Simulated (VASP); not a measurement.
Set up this calculation in VASP 6.6.1, as the native input.

```yaml
Task: single point
Functional: PBE-based screened hybrid with 10 % exact exchange
Potentials_or_basis: VASP PAW PBE potentials, release 64 (C, Sr_sv)
Cutoff: 520 eV
k_mesh: 4 × 4 × 4
Occupations: fermi-dirac, width 0.02 eV
Spin: no spin polarisation
Dipole_correction: no
Grid_for_exact_exchange_PRECFOCK: Normal
Share_of_exact_exchange: 0.1
Further_INCAR_settings: ALGO = Normal; EDIFF = 1e-07; NBANDS = 19
Screening_parameter: 0.1 1/Å
```

Sr2C:

```
C Sr
1.0
     0.00000    3.36014    3.36014
     3.36014    0.00000    3.36014
     3.36014    3.36014    0.00000
C Sr
1 2
Direct
  0.00000 0.00000 0.00000
  0.25000 0.25000 0.25000
  0.75000 0.75000 0.75000
```

The input as run:

POSCAR

```
Sr2C
1.0
    0.0000000000      3.3601424449      3.3601424449
    3.3601424449      0.0000000000      3.3601424449
    3.3601424449      3.3601424449      0.0000000000
C Sr
1 2
Direct
    0.0000000000      0.0000000000      0.0000000000
    0.2500000000      0.2500000000      0.2500000000
    0.7500000000      0.7500000000      0.7500000000
```

INCAR.step1

```
SYSTEM = Sr2C
PREC = Accurate ; ENCUT = 520
EDIFF = 1E-5 ; ISMEAR = -1
SIGMA = 0.02 ; LREAL = .FALSE.
LASPH = .TRUE. ; NELM = 80
ALGO = Normal ; ISIF = 2
LWAVE = .TRUE. ; LCHARG = .FALSE.
NBANDS = 19 ; GGA = PE
```

INCAR.step2

```
SYSTEM = Sr2C
PREC = Accurate ; ENCUT = 520
EDIFF = 1E-7 ; ISMEAR = -1
SIGMA = 0.02 ; LREAL = .FALSE.
LASPH = .TRUE. ; NELM = 80
ALGO = Normal ; ISIF = 2
LWAVE = .FALSE. ; LCHARG = .FALSE.
GGA = PE ; LHFCALC = .TRUE.
AEXX = 0.1 ; HFSCREEN = 0.1
PRECFOCK = Normal ; NBANDS = 19
ISTART = 1
```

KPOINTS

```
Automatic mesh
0
G
  4 4 4
  0 0 0
```

Potentials or basis: VASP PAW PBE potentials, release 64 (C, Sr_sv).

Command:

```sh
$ cat potpaw_PBE.64/C/POTCAR potpaw_PBE.64/Sr_sv/POTCAR > POTCAR
$ cp INCAR.step1 INCAR
$ mpirun -np 1 vasp_std > vasp.out
$ cp INCAR.step2 INCAR
$ mpirun -np 1 vasp_std > vasp.out
```

It gave:

The pressure is 0.6 GPa and the band gap on the k mesh is 0.14 eV (least direct gap 0.17 eV).

Caveat: the structure was generated, so it needn't be the stable form of Sr2C; the PAW data sets were made with another functional, which shifts forces and pressure a little.

Wall time 30 min on 1 thread of Oxide Virtual Turin-like Processor, with other jobs on the host, peak memory 0.29 GiB.
